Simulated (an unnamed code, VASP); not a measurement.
HfNb2Si2O2: VASP beside the unnamed code

```
Hf Nb Si O
1.0
    -2.65993    2.65993    4.39073
     2.65993   -2.65993    4.39073
     2.65993    2.65993   -4.39073
Hf Nb Si O
1 2 2 2
Direct
  0.00000 0.00000 0.00000
  0.75000 0.25000 0.50000
  0.25000 0.75000 0.50000
  0.59602 0.59602 0.00000
  0.40398 0.40398 0.00000
  0.71877 0.71877 0.00000
  0.28123 0.28123 0.00000
```

Alike in both runs: task relaxation of cell and atoms; functional PBE; k mesh 4 × 4 × 4; occupations gaussian, width 0.1 eV; no spin polarisation.

|  | VASP | unnamed code |
| --- | --- | --- |
| version | VASP 6.6.1 | unnamed code |
| potentials or method | VASP PAW PBE potentials, release 64 (Hf_pv, Nb_sv, Si, O) | scalar-relativistic, plane waves, PAW |
| plane-wave cutoff (eV) | 600 | 420 |
| valence electrons in the cell | 56 | 72 |

|  | VASP | unnamed code | unnamed code less VASP |
| --- | --- | --- | --- |
| gap on the k mesh at the Fermi level, each at its own relaxed structure (eV) | none | none | - |
| relaxed volume (Å³/atom) | 14.26 | 14.36 | +0.092 |
| relaxed length of the cell vector where the two differ most in proportion (Å) | 6.605 | 6.652 | +0.0473 |

A gap of «none» marks a metal or a gap that the smearing closes. VASP's potentials hold 56 valence electrons a cell and the unnamed code's 72, so a difference there can come from the potentials and not from the codes.

The k mesh is coarse, so the values compare programs but aren't converged. Neither program's run includes spin-orbit coupling. Noted on VASP's run: the volume moved by over 15 %.

How long it took:

|  | VASP | unnamed code |
| --- | --- | --- |
| wall time | not given | 264 s |
| run on | 1 core | 1 thread |
| processor | Intel Xeon Platinum 8488C (Sapphire Rapids) | Intel Xeon at 2.5 GHz (Skylake/Cascade Lake) |
| launch command | `mpirun -np 1 vasp_std > vasp.out` | `dft run input.yaml --threads 1 --pin off --max-ram 2560MiB --backend cpu --events-out ev --progress --plain --runs-dir out` |

Each time is that of a single run on a host shared with other jobs, which can slow it. The unnamed code's time covers its whole relaxation, of 18 steps. The unnamed code was a development build. These times show the scale of the cost.
